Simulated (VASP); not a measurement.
# LiH12ClO6 in VASP: a series of runs, part 2 of 2

VASP 6.6.1. The steps go on from the part before.

### 3 Single point, PBE

Contents of INCAR:

```
SYSTEM = LiH12ClO6
PREC = Accurate
ENCUT = 650
EDIFF = 1E-6
ISMEAR = -1
SIGMA = 0.02
LREAL = .FALSE.
LASPH = .TRUE.
NELM = 120
ALGO = Normal
ISIF = 2
LWAVE = .FALSE.
LCHARG = .TRUE.
GGA = PE
LELF = .TRUE.
LVHAR = .TRUE.
NBANDS = 45
GGA_COMPAT = .FALSE.
```

Contents of KPOINTS:

```
Automatic mesh
0
G
  1 1 1
  0 0 0
```

Contents of POSCAR:

```
LiH12ClO6
1.0
    6.0731780000      0.0000000000      0.0000000000
    0.0000000000      6.0731780000      0.0000000000
    0.0000000000      0.0000000000      6.0731780000
O H Li Cl
6 12 1 1
Direct
    0.7282513373      0.3292839433      0.1405359764
    0.4334304050      0.3686702415      0.8440720822
    1.0274851157      0.7001935395      0.9115820416
    0.6578269236      0.9362478755     -0.0045939704
   -0.0139795013      0.9172792235      0.5259355151
    0.8052950202      0.2910173224      0.6014314087
    0.5616663961      0.3437574199      0.1694499980
    0.7611994906      0.1821616294      0.1082135251
    0.4403131277      0.4974825371      0.7364513275
    0.4324259885      0.4796170967      0.9852831582
    1.0922288133      0.8235721067      0.8464925612
    0.8995949073      0.6789032036      1.0241260836
    0.5221483711      0.8906704200      0.0630806474
    0.7807609130      0.9464731645      0.0948926575
   -0.0350722472      1.0443626055      0.6179466500
    0.1167592980      0.9035631757      0.4457303903
    0.7361055447      0.4031497183      0.4909291313
    0.7240196154      0.3621826991      0.7137284631
    0.0384148135      0.4897435906      0.6815212727
    0.3583461575      0.6473052494      0.4461091047
```

Potentials or basis: VASP PAW PBE potentials, release 64 (O, H, Li_sv, Cl).

Command:

```console
> cat potpaw_PBE.64/O/POTCAR potpaw_PBE.64/H/POTCAR potpaw_PBE.64/Li_sv/POTCAR potpaw_PBE.64/Cl/POTCAR > POTCAR
> mpirun -np 1 vasp_gam > vasp.out
```

OUTCAR:

```text
SYSTEM = LiH12ClO6
   PREC = Accurate
   ENCUT = 650
   EDIFF = 1E-6
   ISMEAR = -1
   LREAL = .FALSE.
   LASPH = .TRUE.
   NELM = 120
   ISIF = 2
   GGA = PE

 ion  position               nearest neighbor table
   1  0.728  0.329  0.141-   8 0.94   7 1.03
   2  0.433  0.369  0.844-   9 1.02  10 1.09
   3  0.027  0.700  0.912-  11 0.93  12 1.04  19 1.89
   4  0.658  0.936  0.995-  13 0.96  14 0.96
   5  0.986  0.917  0.526-  16 0.94  15 0.96
   6  0.805  0.291  0.601-  18 0.95  17 1.04  19 1.92
   7  0.562  0.344  0.169-   1 1.03
   8  0.761  0.182  0.108-   1 0.94
   9  0.440  0.497  0.736-   2 1.02
  10  0.432  0.480  0.985-   2 1.09
  11  0.092  0.824  0.846-   3 0.93
  12  0.900  0.679  0.024-   3 1.04
  13  0.522  0.891  0.063-   4 0.96
  14  0.781  0.946  0.095-   4 0.96
  15  0.965  0.044  0.618-   5 0.96
  16  0.117  0.904  0.446-   5 0.94
  17  0.736  0.403  0.491-   6 1.04
  18  0.724  0.362  0.714-   6 0.95
  19  0.038  0.490  0.682-   3 1.89   6 1.92  20 2.60
  20  0.358  0.647  0.446-  19 2.60

  LATTYP: Found a simple cubic cell.
 ALAT       =     6.0731780000

  Lattice vectors:

 A1 = (   6.0731780000,   0.0000000000,   0.0000000000)
 A2 = (   0.0000000000,   6.0731780000,   0.0000000000)
 A3 = (   0.0000000000,   0.0000000000,   6.0731780000)

Analysis of symmetry for initial positions (statically):
=====================================================================
 Subroutine PRICEL returns:
 Original cell was already a primitive cell.

 Routine SETGRP: Setting up the symmetry group for a
 simple cubic supercell.

 Subroutine GETGRP returns: Found  1 space group operations
 (whereof  1 operations were pure point group operations)
 out of a pool of 48 trial point group operations.

The static configuration has the point symmetry C_1 .

[... 145 lines left out ...]
  volume/ion in A,a.u.               =      11.20        75.58
  Fermi-wavevector in a.u.,A,eV,Ry     =   1.043442  1.971819 14.813621  1.088770
  Thomas-Fermi vector in A             =   2.178151
   LORBIT       =      0    0 simple, 1 ext, 2 COOP (PROOUT), +10 PAW based schemes
   GGA     = PE    functional components
   LHFCALC =     F    Hartree Fock is set to
   AEXX    =    0.0000 exact exchange contribution
   IVDW    =     0    specifies the selected vdW correction
   LEPSILON=     F    determine dielectric tensor
   LRPA    =     F    only Hartree local field effects (RPA)
 non-spin polarized calculation
  energy-cutoff  :      650.00
  volume of cell :      224.00
 maximum number of plane-waves:      4193
 NGX is ok and might be reduce to    50

 number of electron      57.9999992 magnetization

 Free energy of the ion-electron system (eV)
  ---------------------------------------------------
  ext. energy  EPLUGINS =         0.00000000
  ---------------------------------------------------
  free energy    TOTEN  =       -90.79588058 eV

  energy without entropy =      -90.79588058  energy(sigma->0) =      -90.79588058

 E-fermi :  -2.0206     XC(G=0):  -6.9003

 val. band max:       -2.5875120023   @ k =   0.0000   0.0000   0.0000
 cond. band min:       1.0331146919   @ k =   0.0000   0.0000   0.0000
 fundamental gap:      3.6206266942
 Fermi energy:        -2.0205966452

 k-point     1 :       0.0000    0.0000    0.0000
  band No.  band energies     occupation
      1     -46.1177      2.00000
      2     -22.5952      2.00000
      3     -22.3988      2.00000
      4     -21.8540      2.00000
      5     -21.4252      2.00000
      6     -21.2142      2.00000
[... 33 lines left out ...]
     40       7.0359      0.00000
     41       7.4629      0.00000
 [bands above 41 left out]

------------------------ aborting loop because EDIFF is reached ----------------------------------------

  FORCE on cell =-STRESS in cart. coord.  units (eV):
  Direction    XX          YY          ZZ          XY          YZ          ZX
  --------------------------------------------------------------------------------------
  -------------------------------------------------------------------------------------
  Total        1.2405369      6.2985146      2.7055599     -2.7044396      0.3935444      0.7642744
  in kB        8.8730359     45.0506120     19.3517258    -19.3437132      2.8148566      5.4665315
  external PRESSURE =      24.4251245 kB  Pullay stress =       0.0000000 kB

 VOLUME and BASIS-vectors are now :
 -----------------------------------------------------------------------------
  energy-cutoff  :      650.00
  volume of cell :      224.00
      direct lattice vectors                 reciprocal lattice vectors
     6.073178000  0.000000000  0.000000000     0.164658437  0.000000000  0.000000000
     0.000000000  6.073178000  0.000000000     0.000000000  0.164658437  0.000000000
     0.000000000  0.000000000  6.073178000     0.000000000  0.000000000  0.164658437

 POSITION                                       TOTAL-FORCE (eV/Angst)
 -----------------------------------------------------------------------------------
      4.42280      1.99980      0.85350        -1.460661      3.478904      1.811159
      2.63230      2.23900      5.12620        -0.541792      3.750772      2.040078
      0.16692      4.25240      5.53620        -1.641049     -4.392560      2.535744
      3.99510      5.68600      6.04528         0.068631     -0.344044     -1.664427
      5.98828      5.57080      3.19410        -2.391673     -0.998818      0.605322
      4.89070      1.76740      3.65260        -0.220420      2.842001     -2.245950
[... 12 lines left out ...]
      0.23330      2.97430      4.13900         0.862621      0.365752     -0.244670
      2.17630      3.93120      2.70930         0.427150     -0.449261     -0.421267
 -----------------------------------------------------------------------------------
    total drift:                               -0.001771      0.000293      0.001924

  FREE ENERGIE OF THE ION-ELECTRON SYSTEM (eV)
  ---------------------------------------------------
  free  energy   TOTEN  =       -90.7958805815 eV

  energy  without entropy=      -90.7958805815  energy(sigma->0) =      -90.79588058
```

stdout:

```text
POSCAR found type information on POSCAR O H LiCl
 POSCAR found :  4 types and      20 ions
 scaLAPACK will be used
 -----------------------------------------------------------------------------
|                                                                             |
|                                                                             |
|     You have a (more or less) 'large supercell' and for larger cells it     |
|     might be more efficient to use real-space projection operators.         |
|     Therefore, try LREAL= Auto in the INCAR file.                           |
|     Mind: For very accurate calculation, you might also keep the            |
|     reciprocal projection scheme (i.e. LREAL=.FALSE.).                      |
|                                                                             |
 -----------------------------------------------------------------------------

 LDA part: xc-table for (Slater+PW92), standard interpolation
 POSCAR, INCAR and KPOINTS ok, starting setup
 FFT: planning ... GRIDC
 FFT: planning ... GRID_SOFT
 FFT: planning ... GRID
 WAVECAR not read
 entering main loop
```

Run time: 32 s. Hardware: 1 thread of Intel Xeon 8481C, shared host; peak memory 0.35 GiB.

What came out:

- Free energy: -90.7959 eV
- Pressure: 2.4 GPa
- Largest force: 5.331 eV/Å

Forces on the atoms (eV/Å):
```
O   -1.461  3.479  1.811
O   -0.542  3.751  2.040
O   -1.641 -4.393  2.536
O    0.069 -0.344 -1.664
O   -2.392 -0.999  0.605
O   -0.220  2.842 -2.246
H    2.575 -0.776 -0.162
H   -0.484 -1.049 -0.432
H   -0.463 -0.916 -0.298
H   -0.347 -2.318 -2.534
H   -0.283  2.271 -0.428
H    2.193  1.277 -2.016
H   -0.074 -0.084  1.015
H   -0.240 -0.968  1.000
H    0.097  0.594 -0.609
H    2.122  0.257 -0.568
H    1.200 -2.118 -0.063
H   -1.400 -0.421  2.678
Li   0.863  0.366 -0.245
Cl   0.427 -0.449 -0.421
```

Levels at points of the mesh, in eV from the Fermi level:
```csv
k point,band 26,band 27,band 28,band 29,band 30,band 31,band 32,band 33
"(0.00, 0.00, 0.00)",-1.16,-0.84,-0.79,-0.57,3.05,5.98,6.26,6.48
```

Caveat: the k points lie up to 1.03 Å⁻¹ apart, too coarse for converged energies, forces and pressures.
